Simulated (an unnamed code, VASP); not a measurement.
**TiMnO6: VASP beside the unnamed code**

Contents of INCAR:

```
SYSTEM = TiMnO6
PREC     = Accurate       ! precision mode
ENCUT    = 520            ! plane-wave cutoff, eV
EDIFF    = 1E-7           ! SCF threshold, eV
ISMEAR   = 1              ! smearing method
SIGMA    = 0.0559         ! smearing width, eV
LREAL    = Auto         
LASPH    = .TRUE.         ! aspherical terms in the spheres
NELM     = 150            ! most SCF steps
ALGO     = Normal         ! electronic algorithm
ISIF     = 2              ! what is computed and relaxed
LWAVE    = .FALSE.        ! write WAVECAR
LCHARG   = .FALSE.        ! write CHGCAR
ISPIN    = 2              ! spin polarisation
MAGMOM   = 1 -1 0 0 0 0 0 0 0 0 0 0 0 0 4.5 -4.5 ! initial moments
LORBIT   = 11             ! projections on sites
LMAXMIX  = 4              ! l up to which the mixer works
LDAU     = .TRUE.         ! DFT+U
LDAUTYPE = 2            
LDAUL    = 2 -1 2         ! shell
LDAUU    = 2.01 0 2.88    ! U, eV
LDAUJ    = 0 0 0        
LDAUPRINT= 1            
GGA      = PE             ! functional
NBANDS   = 79             ! bands
```

File KPOINTS:

```
regular mesh
0
G
  4 4 2
  0 0 0
```

Contents of POSCAR:

```
TiMnO6
1.0
    0.0000000000      3.8034433300      3.8034433300
    3.8034433300      0.0000000000      3.8034433300
    7.6068866500      7.6068866500      0.0000000000
Ti O Mn
2 12 2
Direct
    0.5000000000      0.5000000000      0.2500000000
    0.5000000000      0.5000000000      0.7500000000
    0.2431800000      0.2431800000      0.3784100000
    0.2431800000      0.2431800000      0.8784100000
    0.7568200000      0.7568200000      0.1215900000
    0.7568200000      0.7568200000      0.6215900000
    0.7568200000      0.2431800000      0.1215900000
    0.7568200000      0.2431800000      0.6215900000
    0.2431800000      0.7568200000      0.3784100000
    0.2431800000      0.7568200000      0.8784100000
    0.2431800000      0.7568200000      0.1215900000
    0.2431800000      0.7568200000      0.6215900000
    0.7568200000      0.2431800000      0.3784100000
    0.7568200000      0.2431800000      0.8784100000
    0.0000000000      0.0000000000      0.0000000000
    0.0000000000      0.0000000000      0.5000000000
```

Input for the unnamed code:

```yaml
crystal:
  lattice:
    - [0.0, 3.80344333, 3.80344333]
    - [3.80344333, 0.0, 3.80344333]
    - [7.60688665, 7.60688665, 0.0]
  atoms:
    - { symbol: Ti, position: [0.5, 0.5, 0.25], spin: 1.0 }
    - { symbol: Ti, position: [0.5, 0.5, 0.75], spin: -1.0 }
    - { symbol: O, position: [0.24318, 0.24318, 0.37841] }
    - { symbol: O, position: [0.24318, 0.24318, 0.87841] }
    - { symbol: O, position: [0.75682, 0.75682, 0.12159] }
    - { symbol: O, position: [0.75682, 0.75682, 0.62159] }
    - { symbol: O, position: [0.75682, 0.24318, 0.12159] }
    - { symbol: O, position: [0.75682, 0.24318, 0.62159] }
    - { symbol: O, position: [0.24318, 0.75682, 0.37841] }
    - { symbol: O, position: [0.24318, 0.75682, 0.87841] }
    - { symbol: O, position: [0.24318, 0.75682, 0.12159] }
    - { symbol: O, position: [0.24318, 0.75682, 0.62159] }
    - { symbol: O, position: [0.75682, 0.24318, 0.37841] }
    - { symbol: O, position: [0.75682, 0.24318, 0.87841] }
    - { symbol: Mn, position: [0.0, 0.0, 0.0], spin: 4.5 }
    - { symbol: Mn, position: [0.0, 0.0, 0.5], spin: -4.5 }
kpoints:
  mp_grid: { grid: [4, 4, 2], shift: [0, 0, 0] }
magnetization:
  spin_polarized: true
scf:
  occupations: { method: cold, width: 0.0559 }
  lower_state_search: "off"
  max_iter: 200
hamiltonian:
  pseudopotentials: { kind: paw }
  xc: pbe
  hubbard:
    projectors: all-electron-ortho-atomic
    sites:
      - { species: Mn, l: d, u_eff: 2.88 }
      - { species: Ti, l: d, u_eff: 2.01 }
basis:
  ecutwfc: 420
  fft_grid_basis: typed
output:
  forces: true
  stress: true
  eigenvalues: true
  bader: true
  populations: true
  elf: true
  write_potential: true
  volumetric_format: npy
  dos:
    e_range: [-12, 8]
    de: 0.05
    projected: { site_lists: { Mn: [Mn], O: [O], Ti: [Ti] } }
checkpoint:
  read: saved_state
```

Alike in both runs: task single point; functional PBE; k mesh 4 × 4 × 2; collinear spin; Hubbard terms Mn d U = 2.88 eV, Ti d U = 2.01 eV.

|  | VASP | unnamed code |
| --- | --- | --- |
| version | VASP 6.6.1 | unnamed code |
| potentials or method | VASP PAW PBE potentials, release 64 (Ti_sv, O, Mn_pv), cutoff 520 eV | PAW plane waves |
| occupations | methfessel-paxton of order 1, width 0.0559 eV | cold, width 0.0559 eV |
| valence electrons in the cell | 122 | 126 |

|  | VASP | unnamed code | unnamed code less VASP |
| --- | --- | --- | --- |
| pressure (GPa) | -4.1 | -4.5 | -0.41 |
| traceless stress, the component that is largest in VASP (GPa) | 0.95 | 0.00 | -0.946 |
| rms of the force components (eV/Å) | 0.039 | 0.131 | +0.0917 |
| net moment per atom (μB) | 0.00 | 0.12 | +0.125 |
| size of the moment on the site where the two differ most (μB) | 2.41 | 2.20 | -0.213 |

The net moments are unlike, so the other rows may belong to different states. Site moments also hang on the region over which each program counts them. The programs project onto different local orbitals, so the same U acts differently, and such runs can settle in different states. Atom by atom the forces differ by 0.148 eV/Å (rms over components). VASP's potentials hold 122 valence electrons a cell and the unnamed code's 126, so a difference there can come from the potentials and not from the codes. The unnamed code's warnings: filled band counts differ across k points, seeded moment not kept, stability check not made.
